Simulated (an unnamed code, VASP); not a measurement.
One calculation of C, two programs

The input INCAR:

```
SYSTEM = C
ALGO     = Normal         ! electronic algorithm
EDIFF    = 1E-6           ! SCF threshold, eV
EDIFFG   = -0.04          ! ionic threshold
ENCUT    = 600            ! plane-wave cutoff, eV
GGA      = PE             ! functional
IBRION   = 2              ! ionic algorithm
ISIF     = 3              ! what is computed and relaxed
ISMEAR   = 0              ! smearing method
LASPH    = .TRUE.         ! aspherical terms in the spheres
LCHARG   = .FALSE.        ! write CHGCAR
LREAL    = .FALSE.        ! projectors in reciprocal space
LWAVE    = .FALSE.        ! write WAVECAR
NELM     = 100            ! most SCF steps
NSW      = 90             ! ionic steps
PREC     = Accurate       ! precision mode
SIGMA    = 0.1            ! smearing width, eV
```

The input KPOINTS:

```
k-points
0
G
  6 6 6
  0 0 0
```

The input POSCAR:

```
C
1.0
   -2.1414179346      2.7429908934      2.8337448288
    2.1414179346     -2.7429908934      2.8337448288
    2.1414179346      2.7429908934     -2.8337448288
C
5
Direct
    0.0830900000      0.0214900000      0.3949400000
    0.6265500000      0.0214900000      0.9384000000
    0.6265500000      0.6881500000      0.6050600000
    0.0830900000      0.6881500000      0.0616000000
    0.1666700000      0.1666700000      0.0000000000
```

Input for the unnamed code:

```yaml
crystal:
  lattice:
    - [-2.1414179346, 2.7429908934, 2.8337448288]
    - [2.1414179346, -2.7429908934, 2.8337448288]
    - [2.1414179346, 2.7429908934, -2.8337448288]
  atoms:
    - { symbol: C, position: [0.08309, 0.02149, 0.39494] }
    - { symbol: C, position: [0.62655, 0.02149, 0.9384] }
    - { symbol: C, position: [0.62655, 0.68815, 0.60506] }
    - { symbol: C, position: [0.08309, 0.68815, 0.0616] }
    - { symbol: C, position: [0.16667, 0.16667, 0.0] }
basis:
  ecutwfc: 420
kpoints:
  mp_grid: { grid: [6, 6, 6] }
hamiltonian:
  xc: pbe
scf:
  occupations: { method: gaussian, width: 0.1 }
  lower_state_search: "off"
output:
  forces: true
  stress: true
  eigenvalues: true
relax:
  adjacent_minimum: "off"
  f_tol: 0.04
  max_steps: 70
  cell: { stress_tol: 0.4 }
```

Alike in both runs: task relaxation of cell and atoms; functional PBE; k mesh 6 × 6 × 6; occupations gaussian, width 0.1 eV; no spin polarisation.

```csv
,VASP,unnamed code
version,VASP 6.6.1,unnamed code
potentials or method,"VASP PAW PBE potentials, release 64 (C), cutoff 600 eV","scalar-relativistic, plane waves, PAW"
valence electrons in the cell,20,20
```

The unnamed code gave:

| Quantity | Value |
| --- | --- |
| gap on the k mesh at the Fermi level, each at its own relaxed structure (eV) | none |
| relaxed volume (Å³/atom) | 9.01 |
| relaxed cell length with the largest relative difference (Å) | 4.241 |

**Question.** Estimate VASP's values.

**Answer.** gap on the k mesh at the Fermi level, each at its own relaxed structure (eV): none; relaxed volume (Å³/atom): 8.83; relaxed cell length with the largest relative difference (Å): 4.186.

A gap of «none» marks a metal or a gap that the smearing closes.

Noted on VASP's run: the volume moved by over 15 %.
